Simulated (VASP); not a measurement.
Here is a VASP 6.6.1 calculation.

INCAR

```
PREC     = Accurate       # precision mode
ENCUT    = 520            # plane-wave cutoff, eV
EDIFF    = 1E-8           # SCF threshold, eV
ISMEAR   = -1             # smearing method
SIGMA    = 0.03           # smearing width, eV
LREAL    = False          # projectors in reciprocal space
LASPH    = True           # aspherical terms in the spheres
NELM     = 120            # most SCF steps
ALGO     = Normal         # electronic algorithm
ISIF     = 2              # what is computed and relaxed
LWAVE    = False          # write WAVECAR
LCHARG   = False          # write CHGCAR
GGA      = PE             # functional
LEFG     = True         
NBANDS   = 7              # bands
GGA_COMPAT= False
```

Contents of KPOINTS:

```
regular mesh
0
Gamma
  23 23 23
```

The input POSCAR:

```
Be
1.0
   -1.2656521608      1.2531209513      1.2531209513
    1.2531209513     -1.2656521608      1.2531209513
    1.2531209513      1.2531209513     -1.2656521608
Be
1
Direct
    0.0000000000      0.0000000000      0.0000000000
```

Potentials or basis: VASP PAW PBE potentials, release 64 (Be).

Command:

```console
$ cat potpaw_PBE.64/Be/POTCAR > POTCAR
$ mpirun -np 1 vasp_std > vasp.out
```

(1) Predict the pressure.

(2) Predict the band gap on the k mesh.

Results:

(1) -0.7 GPa.

(2) zero (bands 1 and 2 overlap by 4.94 eV).

Caveat: the cell differs from its parent crystal (equal xy, yz and zx shear strains of -1 %); without QUAD_EFG the Cq values of the log hold for a quadrupole moment of 1 mb, not for the nuclei.

Timing: the VASP run behind this took 39 s on one MPI rank of AMD EPYC 7R32 (Zen 2). The host was shared with other jobs, which can slow a run.
